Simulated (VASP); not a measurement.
# BaZrO3 (Pm-3m) in VASP: single point with LDA

Aim: the single point of BaZrO3 with LDA.

Everything below comes from runs of VASP 6.6.1. Logs are shortened: lines on timing, memory, paths and dates and some standing lists are left out, and cuts for length are marked.

## Step 1: The cell of the first run

Symmetry: Pm-3m, No. 221, cubic system. Conventional cell: a = 4.148 Å, b = 4.148 Å, c = 4.148 Å, α = 90.00°, β = 90.00°, γ = 90.00°. Ba (site symmetry m-3m) has 12 O at 2.93 Å and 8 Zr at 3.59 Å within 3.9 Å. Within 2.7 Å of Zr (site symmetry m-3m) lie 6 O at 2.07 Å. Within 2.7 Å of O (site symmetry 4/mmm) lie 2 Zr at 2.07 Å.

## Step 2: Single point, LDA

Contents of INCAR:

```
PREC = Accurate ; ENCUT = 600
EDIFF = 1E-6 ; ISMEAR = 0
SIGMA = 0.02 ; LREAL = F
LASPH = T ; NELM = 120
ALGO = Normal ; ISIF = 2
LWAVE = F ; LCHARG = F
NBANDS = 28 ; GGA_COMPAT = F
```

Contents of KPOINTS:

```
regular mesh
0
Gamma
  6 6 6
```

Contents of POSCAR:

```
BaZrO3
1.0
    4.1475222360      0.0000000000      0.0000000000
    0.0000000000      4.1475222360      0.0000000000
    0.0000000000      0.0000000000      4.1475222360
Ba Zr O
1 1 3
Direct
    0.0000000000      0.0000000000      0.0000000000
    0.5000000000      0.5000000000      0.5000000000
    0.5000000000      0.5000000000      0.0000000000
    0.0000000000      0.5000000000      0.5000000000
    0.5000000000      0.0000000000      0.5000000000
```

Potentials or basis: VASP PAW LDA potentials, release 64 (Ba_sv, Zr_sv, O).

On the command line:

```bash
> cat potpaw_LDA.64/Ba_sv/POTCAR potpaw_LDA.64/Zr_sv/POTCAR potpaw_LDA.64/O/POTCAR > POTCAR
> mpirun -np 1 vasp_std > vasp.out
```

OUTCAR:

```text
PREC = Accurate
   ENCUT = 600
   EDIFF = 1E-6
   ISMEAR = 0
   LREAL = F
   LASPH = T
   NELM = 120
   ISIF = 2

 ion  position               nearest neighbor table
   1  0.000  0.000  0.000-   3 2.93   4 2.93   5 2.93   4 2.93   5 2.93   3 2.93   4 2.93   4 2.93
                             3 2.93   5 2.93   5 2.93   3 2.93   2 3.59   2 3.59   2 3.59   2 3.59
   2  0.500  0.500  0.500-   3 2.07   4 2.07   5 2.07   3 2.07   5 2.07   4 2.07   1 3.59   1 3.59
                             1 3.59   1 3.59   1 3.59   1 3.59   1 3.59   1 3.59
   3  0.500  0.500  0.000-   2 2.07   2 2.07   1 2.93   1 2.93   1 2.93   1 2.93
   4  0.000  0.500  0.500-   2 2.07   2 2.07   1 2.93   1 2.93   1 2.93   1 2.93
   5  0.500  0.000  0.500-   2 2.07   2 2.07   1 2.93   1 2.93   1 2.93   1 2.93

  LATTYP: Found a simple cubic cell.
 ALAT       =     4.1475222360

  Lattice vectors:

 A1 = (   4.1475222360,   0.0000000000,   0.0000000000)
 A2 = (   0.0000000000,   4.1475222360,   0.0000000000)
 A3 = (   0.0000000000,   0.0000000000,   4.1475222360)

Analysis of symmetry for initial positions (statically):
=====================================================================
 Subroutine PRICEL returns:
 Original cell was already a primitive cell.

 Routine SETGRP: Setting up the symmetry group for a
 simple cubic supercell.

 Subroutine GETGRP returns: Found 48 space group operations
 (whereof 48 operations were pure point group operations)
 out of a pool of 48 trial point group operations.

The static configuration has the point symmetry O_h .

Analysis of symmetry for dynamics (positions and initial velocities):
=====================================================================
 Subroutine PRICEL returns:
 Original cell was already a primitive cell.

 Routine SETGRP: Setting up the symmetry group for a
 simple cubic supercell.

 Subroutine GETGRP returns: Found 48 space group operations
 (whereof 48 operations were pure point group operations)
 out of a pool of 48 trial point group operations.

The dynamic configuration has the point symmetry O_h .

 Subroutine INISYM returns: Found 48 space group operations
 (whereof 48 operations are pure point group operations),
 and found     1 'primitive' translations

----------------------------------------------------------------------------------------

                                     Primitive cell

  volume of cell :      71.3454

  direct lattice vectors                    reciprocal lattice vectors
     4.147522236  0.000000000  0.000000000     0.241107809  0.000000000  0.000000000
     0.000000000  4.147522236  0.000000000     0.000000000  0.241107809  0.000000000
     0.000000000  0.000000000  4.147522236     0.000000000  0.000000000  0.241107809

  length of vectors
     4.147522236  4.147522236  4.147522236     0.241107809  0.241107809  0.241107809

  position of ions in fractional coordinates (direct lattice)
     0.000000000  0.000000000  0.000000000
     0.500000000  0.500000000  0.500000000
     0.500000000  0.500000000  0.000000000
     0.000000000  0.500000000  0.500000000
     0.500000000  0.000000000  0.500000000

  ion indices of the primitive-cell ions
   primitive index   ion index
                 1           1
                 2           2
                 3           3
                 4           4
                 5           5

----------------------------------------------------------------------------------------

 KPOINTS: regular mesh

Automatic generation of k-mesh.
 Grid dimensions read from file:
 generate k-points for:    6    6    6

 Generating k-lattice:

  Cartesian coordinates                     Fractional coordinates (reciprocal lattice)
     0.040184635  0.000000000  0.000000000     0.166666667  0.000000000  0.000000000
     0.000000000  0.040184635  0.000000000     0.000000000  0.166666667  0.000000000
     0.000000000  0.000000000  0.040184635     0.000000000  0.000000000  0.166666667

  Length of vectors
     0.040184635  0.040184635  0.040184635

  Shift w.r.t. Gamma in fractional coordinates (k-lattice)
     0.000000000  0.000000000  0.000000000

 Subroutine IBZKPT returns following result:
 ===========================================

 Found     20 irreducible k-points:

 Following reciprocal coordinates:
            Coordinates               Weight
  0.000000  0.000000  0.000000      1.000000
  0.166667  0.000000  0.000000      6.000000
  0.333333  0.000000  0.000000      6.000000
  0.500000  0.000000  0.000000      3.000000
  0.166667  0.166667  0.000000     12.000000
  0.333333  0.166667  0.000000     24.000000
[... 12 lines left out ...]
  0.500000  0.500000  0.333333      6.000000
  0.500000  0.500000  0.500000      1.000000
   k-points           NKPTS =     20   k-points in BZ     NKDIM =     20   number of bands    NBANDS=     28
   number of dos      NEDOS =    301   number of ions     NIONS =      5
   total plane-waves  NPLWV =  46656
   dimension x,y,z NGX =    36 NGY =   36 NGZ =   36
   dimension x,y,z NGXF=    72 NGYF=   72 NGZF=   72
   ions per type =               1   1   3
   NGX,Y,Z   is equivalent  to a cutoff of  14.43, 14.43, 14.43 a.u.
   NGXF,Y,Z  is equivalent  to a cutoff of  28.86, 28.86, 28.86 a.u.
 SYSTEM =  unknown system
   PREC   = accura    normal or accurate (medium, high low for compatibility)
   ISTART =      0    job   : 0-new  1-cont  2-samecut
   ICHARG =      2    charge: 1-file 2-atom 10-const
   ISPIN  =      1    spin polarized calculation?
   LNONCOLLINEAR =      F non collinear calculations
   LSORBIT =      F    spin-orbit coupling
   LASPH  =      T    aspherical Exc in radial PAW
   ENCUT  =  600.0 eV  44.10 Ry    6.64 a.u.   8.28  8.28  8.28*2*pi/ulx,y,z
   NELM   =    120;   NELMIN=  2; NELMDL= -5     # of ELM steps
   EDIFF  = 0.1E-05   stopping-criterion for ELM
   LREAL  =      F    real-space projection
   EDIFFG = 0.1E-04   stopping-criterion for IOM
   NSW    =      0    number of steps for IOM
   IBRION =     -1    ionic relax: 0-MD 1-quasi-New 2-CG
   NFREE  =      0    steps in history (QN), initial steepest desc. (CG)
   ISIF   =      2    stress and relaxation
   ISYM   =      2    0-nonsym 1-usesym 2-fastsym
   POTIM  = 0.5000    time-step for ionic-motion
   TEBEG  =    0.0;   TEEND  =   0.0 temperature during run
   PSTRESS=    0.0 pullay stress
   NELECT =      40.0000    total number of electrons
   NUPDOWN=      -1.0000    fix difference up-down
   EMIN   =  10.00;   EMAX   =-10.00  energy-range for DOS
   EFERMI =   0.00;   METHOD = LEGACY
   ISMEAR =     0;   SIGMA  =   0.02  broadening in eV -4-tet -1-fermi 0-gaus
   EFERMI_NEDOS =   21; number of points for ismear=-14 and -15
   IALGO  =     38    algorithm
   IMIX   =      4    mixing-type and parameters
     AMIX     =   0.40;   BMIX     =  1.00
     AMIX_MAG =   1.60;   BMIX_MAG =  1.00
  volume/ion in A,a.u.               =      14.27        96.29
  Fermi-wavevector in a.u.,A,eV,Ry     =   1.349914  2.550968 24.793459  1.822268
  Thomas-Fermi vector in A             =   2.477462
   LORBIT       =      0    0 simple, 1 ext, 2 COOP (PROOUT), +10 PAW based schemes
   GGA     = CA    functional components
   LHFCALC =     F    Hartree Fock is set to
   AEXX    =    0.0000 exact exchange contribution
   IVDW    =     0    specifies the selected vdW correction
   LEPSILON=     F    determine dielectric tensor
   LRPA    =     F    only Hartree local field effects (RPA)
 non-spin polarized calculation
 Gauss-broadening in eV      SIGMA  =   0.02
  energy-cutoff  :      600.00
  volume of cell :       71.35
 maximum number of plane-waves:      2408
 NGX is ok and might be reduce to    36
   NGX = 17   NGY = 17   NGZ = 17

 number of electron      39.9999990 magnetization

 Free energy of the ion-electron system (eV)
  ---------------------------------------------------
  ext. energy  EPLUGINS =         0.00000000
  ---------------------------------------------------
  free energy    TOTEN  =       -45.74521546 eV

  energy without entropy =      -45.74521546  energy(sigma->0) =      -45.74521546

 E-fermi :   3.9597     XC(G=0): -11.3936

 val. band max:        3.7009466977   @ k =   0.5000   0.5000   0.5000
 cond. band min:       6.8341851412   @ k =   0.0000   0.0000   0.0000
 fundamental gap:      3.1332384435
 Fermi energy:         3.9596892549

 k-point     1 :       0.0000    0.0000    0.0000
  band No.  band energies     occupation
      1     -42.7663      2.00000
      2     -21.3418      2.00000
      3     -21.1511      2.00000
      4     -21.1511      2.00000
      5     -21.1511      2.00000
      6     -12.4086      2.00000
[... 20 lines left out ...]
     27      11.5368      0.00000
     28      11.5368      0.00000

 k-point     2 :       0.1667    0.0000    0.0000
  band No.  band energies     occupation
      1     -42.7653      2.00000
      2     -21.4222      2.00000
      3     -21.1489      2.00000
      4     -21.1489      2.00000
      5     -21.1258      2.00000
      6     -12.4299      2.00000
[... 20 lines left out ...]
     27      11.5392      0.00000
     28      12.0646      0.00000

 k-point     3 :       0.3333    0.0000    0.0000
  band No.  band energies     occupation
      1     -42.7632      2.00000
      2     -21.5657      2.00000
      3     -21.1445      2.00000
      4     -21.1445      2.00000
      5     -21.0855      2.00000
      6     -12.5686      2.00000
[... 20 lines left out ...]
     27      11.5386      0.00000
     28      11.7492      0.00000

 k-point     4 :       0.5000    0.0000    0.0000
  band No.  band energies     occupation
      1     -42.7622      2.00000
      2     -21.6327      2.00000
      3     -21.1423      2.00000
      4     -21.1423      2.00000
      5     -21.0670      2.00000
      6     -12.6434      2.00000
[... 20 lines left out ...]
     27      11.5311      0.00000
     28      12.3989      0.00000

 k-point     5 :       0.1667    0.1667    0.0000
  band No.  band energies     occupation
      1     -42.7643      2.00000
      2     -21.4413      2.00000
      3     -21.2244      2.00000
      4     -21.1467      2.00000
      5     -21.0874      2.00000
      6     -12.3800      2.00000
[... 20 lines left out ...]
     27      11.9763      0.00000
     28      11.9854      0.00000

 k-point     6 :       0.3333    0.1667    0.0000
  band No.  band energies     occupation
      1     -42.7622      2.00000
      2     -21.5359      2.00000
      3     -21.2378      2.00000
      4     -21.1425      2.00000
      5     -21.0850      2.00000
      6     -12.4416      2.00000
[... 339 lines left out ...]
      5     -21.1616      2.00000
      6     -11.5575      2.00000
[... 20 lines left out ...]
     27      12.1293      0.00000
     28      12.1293      0.00000

 k-point    18 :       0.5000    0.3333    0.3333
  band No.  band energies     occupation
      1     -42.7561      2.00000
      2     -21.4449      2.00000
      3     -21.3560      2.00000
      4     -21.3534      2.00000
      5     -21.1858      2.00000
      6     -11.4911      2.00000
[... 20 lines left out ...]
     27      12.1112      0.00000
     28      12.8477      0.00000

 k-point    19 :       0.5000    0.5000    0.3333
  band No.  band energies     occupation
      1     -42.7551      2.00000
      2     -21.4230      2.00000
      3     -21.4230      2.00000
      4     -21.3518      2.00000
      5     -21.1946      2.00000
      6     -11.3773      2.00000
[... 20 lines left out ...]
     27      12.3912      0.00000
     28      13.2184      0.00000

 k-point    20 :       0.5000    0.5000    0.5000
  band No.  band energies     occupation
      1     -42.7540      2.00000
      2     -21.4198      2.00000
      3     -21.4198      2.00000
      4     -21.4198      2.00000
      5     -21.1836      2.00000
      6     -11.0490      2.00000
[... 20 lines left out ...]
     27      13.0854      0.00000
     28      13.0854      0.00000

------------------------ aborting loop because EDIFF is reached ----------------------------------------

  FORCE on cell =-STRESS in cart. coord.  units (eV):
  Direction    XX          YY          ZZ          XY          YZ          ZX
  --------------------------------------------------------------------------------------
  -------------------------------------------------------------------------------------
  Total        0.5908229      0.5908229      0.5908229      0.0000000      0.0000000      0.0000000
  in kB       13.2678856     13.2678856     13.2678856      0.0000000      0.0000000      0.0000000
  external PRESSURE =      13.2678856 kB  Pullay stress =       0.0000000 kB

 VOLUME and BASIS-vectors are now :
 -----------------------------------------------------------------------------
  energy-cutoff  :      600.00
  volume of cell :       71.35
      direct lattice vectors                 reciprocal lattice vectors
     4.147522236  0.000000000  0.000000000     0.241107809  0.000000000  0.000000000
     0.000000000  4.147522236  0.000000000     0.000000000  0.241107809  0.000000000
     0.000000000  0.000000000  4.147522236     0.000000000  0.000000000  0.241107809

 POSITION                                       TOTAL-FORCE (eV/Angst)
 -----------------------------------------------------------------------------------
      0.00000      0.00000      0.00000         0.000000      0.000000      0.000000
      2.07376      2.07376      2.07376         0.000000      0.000000      0.000000
      2.07376      2.07376      0.00000         0.000000      0.000000      0.000000
      0.00000      2.07376      2.07376         0.000000      0.000000      0.000000
      2.07376      0.00000      2.07376         0.000000      0.000000      0.000000
 -----------------------------------------------------------------------------------
    total drift:                                0.000000      0.000000      0.000000

  FREE ENERGIE OF THE ION-ELECTRON SYSTEM (eV)
  ---------------------------------------------------
  free  energy   TOTEN  =       -45.7452154639 eV

  energy  without entropy=      -45.7452154639  energy(sigma->0) =      -45.74521546
```

Wall time 44 s (1 thread of Intel Xeon 8259CL, shared host); peak memory 0.2 GiB.

Results:

```
Free energy            : -45.7452 eV
Pressure               : 1.3 GPa
Band gap on the k mesh : 3.13 eV (least direct gap 3.31 eV)
```

Levels at points of the mesh, in eV from the valence-band top:
| k point | band 16 | band 17 | band 18 | band 19 | band 20 | band 21 | band 22 | band 23 | band 24 | band 25 |
| --- | --- | --- | --- | --- | --- | --- | --- | --- | --- | --- |
| (0.00, 0.00, 0.00) | -1.05 | -1.05 | -0.18 | -0.18 | -0.18 | 3.13 | 3.13 | 3.13 | 4.55 | 4.55 |
| (0.50, 0.00, 0.00) | -1.82 | -1.81 | -1.81 | -0.40 | -0.40 | 3.62 | 5.86 | 5.86 | 6.45 | 6.74 |
| (0.50, 0.50, 0.00) | -2.56 | -0.93 | -0.93 | -0.70 | -0.08 | 5.83 | 5.83 | 6.57 | 6.66 | 7.88 |
| (0.50, 0.50, 0.50) | -2.57 | -2.57 | 0.00 | 0.00 | 0.00 | 6.04 | 6.04 | 6.04 | 7.25 | 7.25 |

Caveat: spin-orbit coupling is left out, which moves the levels of the heavy elements. A k mesh can miss the band edges.
